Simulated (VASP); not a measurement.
# SnO2 (C2/m) in VASP: notebook, part 2 of 2

VASP 6.6.1.

## 3. Single point, LDA (strain +0.0200 x Voigt [0, 1, 0, 0, 0, 0])

Contents of INCAR:

```
PREC = Accurate ; ENCUT = 520
EDIFF = 1E-6 ; ISMEAR = 0
SIGMA = 0.05 ; LREAL = F
LASPH = T ; NELM = 80
ALGO = Normal ; ISIF = 2
LWAVE = F ; LCHARG = T
GGA = CA ; LELF = T
LVHAR = T ; NBANDS = 20
```

Contents of KPOINTS:

```
Automatic mesh
0
Gamma
  12 12 12
```

Contents of POSCAR:

```
SnO2
1.0
    1.6039156916      0.9445415794      4.0813809037
   -1.6039156916      0.9445415794      4.0813809037
    0.0000000000     -1.8890831589      4.0813809037
Sn O
1 2
Direct
    0.5000000000      0.5000000000      0.5000000000
    0.2451905456      0.2451905456      0.2451905456
    0.7548094544      0.7548094544      0.7548094544
```

Potentials or basis: VASP PAW LDA potentials, release 64 (Sn_d, O).

Started as:

```console
cat potpaw_LDA.64/Sn_d/POTCAR potpaw_LDA.64/O/POTCAR > POTCAR
mpirun -np 1 vasp_std > vasp.out
```

OUTCAR:

```text
PREC = Accurate
   ENCUT = 520
   EDIFF = 1E-6
   ISMEAR = 0
   LREAL = F
   LASPH = T
   NELM = 80
   ISIF = 2
   GGA = CA

 ion  position               nearest neighbor table
   1  0.500  0.500  0.500-   2 2.10   2 2.10   3 2.10   3 2.10   2 2.12   3 2.12
   2  0.245  0.245  0.245-   1 2.10   1 2.10   1 2.12
   3  0.755  0.755  0.755-   1 2.10   1 2.10   1 2.12

  LATTYP: Found a base centered monoclinic cell.
 ALAT       =     5.6672494766
 B/A-ratio  =     0.5660296757
 C/A-ratio  =     0.7935712905
 COS(beta)  =    -0.4200420773

  Lattice vectors:

 A1 = (   1.6039156916,   2.8336247383,   0.0000000000)
 A2 = (  -1.6039156916,   2.8336247383,   0.0000000000)
 A3 = (   0.0000000000,  -1.8890831589,   4.0813809037)

Analysis of symmetry for initial positions (statically):
=====================================================================
 Subroutine PRICEL returns:
 Original cell was already a primitive cell.

 Routine SETGRP: Setting up the symmetry group for a
 base centered monoclinic supercell.

 Subroutine GETGRP returns: Found  4 space group operations
 (whereof  4 operations were pure point group operations)
 out of a pool of  4 trial point group operations.

The static configuration has the point symmetry C_2h.

Analysis of symmetry for dynamics (positions and initial velocities):
=====================================================================
 Subroutine PRICEL returns:
 Original cell was already a primitive cell.

 Routine SETGRP: Setting up the symmetry group for a
 base centered monoclinic supercell.

 Subroutine GETGRP returns: Found  4 space group operations
 (whereof  4 operations were pure point group operations)
 out of a pool of  4 trial point group operations.

The dynamic configuration has the point symmetry C_2h.

 Subroutine INISYM returns: Found  4 space group operations
[... 109 lines left out ...]
   PSTRESS=    0.0 pullay stress
   NELECT =      26.0000    total number of electrons
   NUPDOWN=      -1.0000    fix difference up-down
   EMIN   =  10.00;   EMAX   =-10.00  energy-range for DOS
   EFERMI =   0.00;   METHOD = LEGACY
   ISMEAR =     0;   SIGMA  =   0.05  broadening in eV -4-tet -1-fermi 0-gaus
   EFERMI_NEDOS =   21; number of points for ismear=-14 and -15
   IALGO  =     38    algorithm
   IMIX   =      4    mixing-type and parameters
     AMIX     =   0.40;   BMIX     =  1.00
     AMIX_MAG =   1.60;   BMIX_MAG =  1.00
  volume/ion in A,a.u.               =      12.37        83.45
  Fermi-wavevector in a.u.,A,eV,Ry     =   1.454160  2.747964 28.770637  2.114582
  Thomas-Fermi vector in A             =   2.571343
   LORBIT       =      0    0 simple, 1 ext, 2 COOP (PROOUT), +10 PAW based schemes
   GGA     = CA    functional components
   LHFCALC =     F    Hartree Fock is set to
   AEXX    =    0.0000 exact exchange contribution
   IVDW    =     0    specifies the selected vdW correction
   LEPSILON=     F    determine dielectric tensor
   LRPA    =     F    only Hartree local field effects (RPA)
 non-spin polarized calculation
 Gauss-broadening in eV      SIGMA  =   0.05
  energy-cutoff  :      520.00
  volume of cell :       37.10
 maximum number of plane-waves:      1015
 NGX is ok and might be reduce to    36

 number of electron      25.9999998 magnetization

 Free energy of the ion-electron system (eV)
  ---------------------------------------------------
  ext. energy  EPLUGINS =         0.00000000
  ---------------------------------------------------
  free energy    TOTEN  =       -20.54991207 eV

  energy without entropy =      -20.54991207  energy(sigma->0) =      -20.54991207

 E-fermi :   5.6348     XC(G=0): -11.5891

 val. band max:        5.3149787475   @ k =   0.0000   0.0000   0.0000
 cond. band min:       6.6397522730   @ k =   0.0000   0.0000   0.0000
 fundamental gap:      1.3247735255
 Fermi energy:         5.6347558989

 k-point     1 :       0.0000    0.0000    0.0000
  band No.  band energies     occupation
      1     -14.9744      2.00000
      2     -14.7142      2.00000
      3     -14.6930      2.00000
      4     -14.4901      2.00000
      5     -14.4846      2.00000
      6     -13.0661      2.00000
[... 541 lines left out ...]
     19      19.1231      0.00000
     20      20.4895      0.00000

 [... further k-points ...]
[... 5 lines left out ...]
  --------------------------------------------------------------------------------------
  -------------------------------------------------------------------------------------
  Total       -0.3971159     -1.4471874     -0.4824993      0.0000000     -0.0448227      0.0000000
  in kB      -17.1501082    -62.4991873    -20.8375298      0.0000000     -1.9357442      0.0000000
  external PRESSURE =     -33.4956084 kB  Pullay stress =       0.0000000 kB

 VOLUME and BASIS-vectors are now :
 -----------------------------------------------------------------------------
  energy-cutoff  :      520.00
  volume of cell :       37.10
      direct lattice vectors                 reciprocal lattice vectors
     1.603915692  0.944541579  4.081380904     0.311737084  0.176452440  0.081671704
    -1.603915692  0.944541579  4.081380904    -0.311737084  0.176452440  0.081671704
     0.000000000 -1.889083159  4.081380904     0.000000000 -0.352904881  0.081671704

 POSITION                                       TOTAL-FORCE (eV/Angst)
 -----------------------------------------------------------------------------------
      0.00000     -0.00000      6.12207         0.000000     -0.000000      0.000000
      0.00000     -0.00000      3.00215        -0.000000      0.022147     -0.127132
      0.00000     -0.00000      9.24199        -0.000000     -0.022147      0.127132
 -----------------------------------------------------------------------------------
    total drift:                                0.000000     -0.000000      0.000000

  FREE ENERGIE OF THE ION-ELECTRON SYSTEM (eV)
  ---------------------------------------------------
  free  energy   TOTEN  =       -20.5499120671 eV

  energy  without entropy=      -20.5499120671  energy(sigma->0) =      -20.54991207
```

stdout:

```text
POSCAR found type information on POSCAR SnO
 POSCAR found :  2 types and       3 ions
 scaLAPACK will be used
 LDA part: xc-table for (Slater(with rela. corr.)+CA(PZ))
 , standard interpolation
 POSCAR, INCAR and KPOINTS ok, starting setup
 FFT: planning ... GRIDC
 FFT: planning ... GRID_SOFT
 FFT: planning ... GRID
 WAVECAR not read
 entering main loop
```

Run time: 12 min. Hardware: 1 thread of Intel Xeon 8259CL, shared host; peak memory 0.43 GiB.

What came out:

```
Free energy            : -20.5499 eV
Pressure               : -3.3 GPa
Largest force          : 0.129 eV/Å
Band gap on the k mesh : 1.32 eV
```

Forces in eV/Å, atoms in the order of the input:
```
Sn   0.000  0.000  0.000
O    0.000  0.022 -0.127
O    0.000 -0.022  0.127
```

Stress tensor (GPa, compression positive):
```
-1.72  0.00  0.00
 0.00 -6.25 -0.19
 0.00 -0.19 -2.08
```

Levels at points of the mesh, in eV from the valence-band top:
| k point | band 9 | band 10 | band 11 | band 12 | band 13 | band 14 | band 15 | band 16 | band 17 | band 18 |
| --- | --- | --- | --- | --- | --- | --- | --- | --- | --- | --- |
| (0.00, 0.00, 0.00) | -1.68 | -1.64 | -1.51 | -1.43 | 0.00 | 1.32 | 5.08 | 10.04 | 10.37 | 13.29 |
| (0.50, 0.00, 0.00) | -4.45 | -3.50 | -2.14 | -1.35 | -1.19 | 5.22 | 7.65 | 9.55 | 12.45 | 12.51 |
| (0.50, 0.50, 0.00) | -5.17 | -3.76 | -1.11 | -0.57 | -0.02 | 4.61 | 6.65 | 10.60 | 10.64 | 12.74 |
| (0.00, 0.00, 0.50) | -4.48 | -3.36 | -2.14 | -1.35 | -1.11 | 5.27 | 7.86 | 9.35 | 12.43 | 12.73 |
| (0.50, 0.00, 0.50) | -5.15 | -3.90 | -1.05 | -0.64 | -0.10 | 4.49 | 6.45 | 10.68 | 10.82 | 12.49 |
| (0.50, 0.50, 0.50) | -2.32 | -1.98 | -1.94 | -1.29 | -1.21 | 3.58 | 5.73 | 10.67 | 11.00 | 14.46 |

Caveat: the cell differs from its parent crystal (strain +0.0200 x Voigt [0, 1, 0, 0, 0, 0]); the cell stands under tension; spin-orbit coupling is left out, which moves the levels of the heavy elements. A k mesh can miss the band edges.

## 4. Single point, LDA (strain +0.0300 x Voigt [0, 1, 0, 0, 0, 0])

Contents of INCAR:

```
PREC = Accurate
ENCUT = 520
EDIFF = 1E-7
ISMEAR = 0
SIGMA = 0.05
LREAL = F
LASPH = T
NELM = 80
ALGO = Normal
ISIF = 2
LWAVE = F
LCHARG = F
NBANDS = 20
```

KPOINTS is that of step 3.

Contents of POSCAR:

```
SnO2
1.0
    1.6039156916      0.9538017910      4.0813809037
   -1.6039156916      0.9538017910      4.0813809037
    0.0000000000     -1.9076035820      4.0813809037
Sn O
1 2
Direct
    0.5000000000      0.5000000000      0.5000000000
    0.2451905456      0.2451905456      0.2451905456
    0.7548094544      0.7548094544      0.7548094544
```

Potentials or basis: VASP PAW LDA potentials, release 64 (Sn_d, O).

Started as:

```console
cat potpaw_LDA.64/Sn_d/POTCAR potpaw_LDA.64/O/POTCAR > POTCAR
mpirun -np 1 vasp_std > vasp.out
```

OUTCAR:

```text
PREC = Accurate
   ENCUT = 520
   EDIFF = 1E-7
   ISMEAR = 0
   LREAL = F
   LASPH = T
   NELM = 80
   ISIF = 2

 ion  position               nearest neighbor table
   1  0.500  0.500  0.500-   2 2.10   2 2.10   3 2.10   3 2.10   2 2.14   3 2.14
   2  0.245  0.245  0.245-   1 2.10   1 2.10   1 2.14
   3  0.755  0.755  0.755-   1 2.10   1 2.10   1 2.14

  LATTYP: Found a base centered monoclinic cell.
 ALAT       =     5.7228107460
 B/A-ratio  =     0.5605342419
 C/A-ratio  =     0.7872315527
 COS(beta)  =    -0.4234247626

  Lattice vectors:

 A1 = (   1.6039156916,   2.8614053730,   0.0000000000)
 A2 = (  -1.6039156916,   2.8614053730,   0.0000000000)
 A3 = (   0.0000000000,  -1.9076035820,   4.0813809037)

Analysis of symmetry for initial positions (statically):
=====================================================================
 Subroutine PRICEL returns:
 Original cell was already a primitive cell.

 Routine SETGRP: Setting up the symmetry group for a
 base centered monoclinic supercell.

 Subroutine GETGRP returns: Found  4 space group operations
 (whereof  4 operations were pure point group operations)
 out of a pool of  4 trial point group operations.

The static configuration has the point symmetry C_2h.

Analysis of symmetry for dynamics (positions and initial velocities):
=====================================================================
 Subroutine PRICEL returns:
 Original cell was already a primitive cell.

 Routine SETGRP: Setting up the symmetry group for a
 base centered monoclinic supercell.

 Subroutine GETGRP returns: Found  4 space group operations
 (whereof  4 operations were pure point group operations)
 out of a pool of  4 trial point group operations.

The dynamic configuration has the point symmetry C_2h.

 Subroutine INISYM returns: Found  4 space group operations
[... 109 lines left out ...]
   PSTRESS=    0.0 pullay stress
   NELECT =      26.0000    total number of electrons
   NUPDOWN=      -1.0000    fix difference up-down
   EMIN   =  10.00;   EMAX   =-10.00  energy-range for DOS
   EFERMI =   0.00;   METHOD = LEGACY
   ISMEAR =     0;   SIGMA  =   0.05  broadening in eV -4-tet -1-fermi 0-gaus
   EFERMI_NEDOS =   21; number of points for ismear=-14 and -15
   IALGO  =     38    algorithm
   IMIX   =      4    mixing-type and parameters
     AMIX     =   0.40;   BMIX     =  1.00
     AMIX_MAG =   1.60;   BMIX_MAG =  1.00
  volume/ion in A,a.u.               =      12.49        84.27
  Fermi-wavevector in a.u.,A,eV,Ry     =   1.449439  2.739042 28.584117  2.100873
  Thomas-Fermi vector in A             =   2.567165
   LORBIT       =      0    0 simple, 1 ext, 2 COOP (PROOUT), +10 PAW based schemes
   GGA     = CA    functional components
   LHFCALC =     F    Hartree Fock is set to
   AEXX    =    0.0000 exact exchange contribution
   IVDW    =     0    specifies the selected vdW correction
   LEPSILON=     F    determine dielectric tensor
   LRPA    =     F    only Hartree local field effects (RPA)
 non-spin polarized calculation
 Gauss-broadening in eV      SIGMA  =   0.05
  energy-cutoff  :      520.00
  volume of cell :       37.46
 maximum number of plane-waves:      1026
 NGX is ok and might be reduce to    36

 number of electron      25.9999999 magnetization

 Free energy of the ion-electron system (eV)
  ---------------------------------------------------
  ext. energy  EPLUGINS =         0.00000000
  ---------------------------------------------------
  free energy    TOTEN  =       -20.53243614 eV

  energy without entropy =      -20.53243614  energy(sigma->0) =      -20.53243614

 E-fermi :   5.5303     XC(G=0): -11.5409

 val. band max:        5.2214223327   @ k =   0.0000   0.0000   0.0000
 cond. band min:       6.4305861129   @ k =   0.0000   0.0000   0.0000
 fundamental gap:      1.2091637802
 Fermi energy:         5.5303343914

 k-point     1 :       0.0000    0.0000    0.0000
  band No.  band energies     occupation
      1     -15.0790      2.00000
      2     -14.8346      2.00000
      3     -14.8055      2.00000
      4     -14.6229      2.00000
      5     -14.6148      2.00000
      6     -13.1150      2.00000
[... 541 lines left out ...]
     19      18.9152      0.00000
     20      20.3097      0.00000

 [... further k-points ...]
[... 5 lines left out ...]
  --------------------------------------------------------------------------------------
  -------------------------------------------------------------------------------------
  Total       -0.7137545     -2.2423049     -0.7253664      0.0000000     -0.0954490      0.0000000
  in kB      -30.5254033    -95.8974828    -31.0220145      0.0000000     -4.0821031      0.0000000
  external PRESSURE =     -52.4816335 kB  Pullay stress =       0.0000000 kB

 VOLUME and BASIS-vectors are now :
 -----------------------------------------------------------------------------
  energy-cutoff  :      520.00
  volume of cell :       37.46
      direct lattice vectors                 reciprocal lattice vectors
     1.603915692  0.953801791  4.081380904     0.311737084  0.174739310  0.081671704
    -1.603915692  0.953801791  4.081380904    -0.311737084  0.174739310  0.081671704
     0.000000000 -1.907603582  4.081380904     0.000000000 -0.349478620  0.081671704

 POSITION                                       TOTAL-FORCE (eV/Angst)
 -----------------------------------------------------------------------------------
      0.00000      0.00000      6.12207        -0.000000     -0.000000      0.000000
      0.00000      0.00000      3.00215         0.000000      0.018429     -0.212721
      0.00000      0.00000      9.24199         0.000000     -0.018429      0.212721
 -----------------------------------------------------------------------------------
    total drift:                               -0.000000     -0.000000      0.000000

  FREE ENERGIE OF THE ION-ELECTRON SYSTEM (eV)
  ---------------------------------------------------
  free  energy   TOTEN  =       -20.5324361378 eV

  energy  without entropy=      -20.5324361378  energy(sigma->0) =      -20.53243614
```

stdout:

```text
POSCAR found type information on POSCAR SnO
 POSCAR found :  2 types and       3 ions
 scaLAPACK will be used
 LDA part: xc-table for (Slater(with rela. corr.)+CA(PZ))
 , standard interpolation
 POSCAR, INCAR and KPOINTS ok, starting setup
 FFT: planning ... GRIDC
 FFT: planning ... GRID_SOFT
 FFT: planning ... GRID
 WAVECAR not read
 entering main loop
```

Wall time 14 min (1 thread of Intel Xeon 8259CL, shared host); peak memory 0.43 GiB.

Results:

- Free energy: -20.5324 eV
- Pressure: -5.2 GPa
- Largest force: 0.214 eV/Å
- Band gap on the k mesh: 1.21 eV

Forces in eV/Å, atoms in the order of the input:
```
Sn   0.000  0.000  0.000
O    0.000  0.018 -0.213
O    0.000 -0.018  0.213
```

Stress tensor (GPa, compression positive):
```
-3.05  0.00  0.00
 0.00 -9.59 -0.41
 0.00 -0.41 -3.10
```

Caveat: the cell differs from its parent crystal (strain +0.0300 x Voigt [0, 1, 0, 0, 0, 0]); the stress differs along the axes, from -10 to -3 GPa; spin-orbit coupling is left out, which moves the levels of the heavy elements.

## 5. Overview

| cell | gap on the mesh (eV) | pressure (GPa) | largest force (eV/Å) |
| --- | --- | --- | --- |
| a = 4.484, b = 4.484, c = 4.490 Å, angles 42.2, 42.2, 41.9°, 3 atoms | 1.44 | -1.3 | 0.04 |
| a = 4.486, b = 4.486, c = 4.497 Å, angles 42.5, 42.5, 41.9°, 3 atoms | 1.32 | -3.3 | 0.13 |
| a = 4.488, b = 4.488, c = 4.505 Å, angles 42.8, 42.8, 41.9°, 3 atoms | 1.21 | -5.2 | 0.21 |

Alike in all rows: task single point; level LDA; potentials or basis VASP PAW LDA potentials, release 64 (Sn_d, O); no spin polarisation; k mesh 12 × 12 × 12; cutoff (eV) 520; smearing gaussian 0.05 eV.

Caveats: spin-orbit coupling is left out, which moves the levels of the heavy elements; the cell stands under tension (at least some runs); the stress differs along the axes, from -10 to -3 GPa (at least some runs).

Total energies depend on the potentials used, so only differences within one code and one set of settings carry meaning.
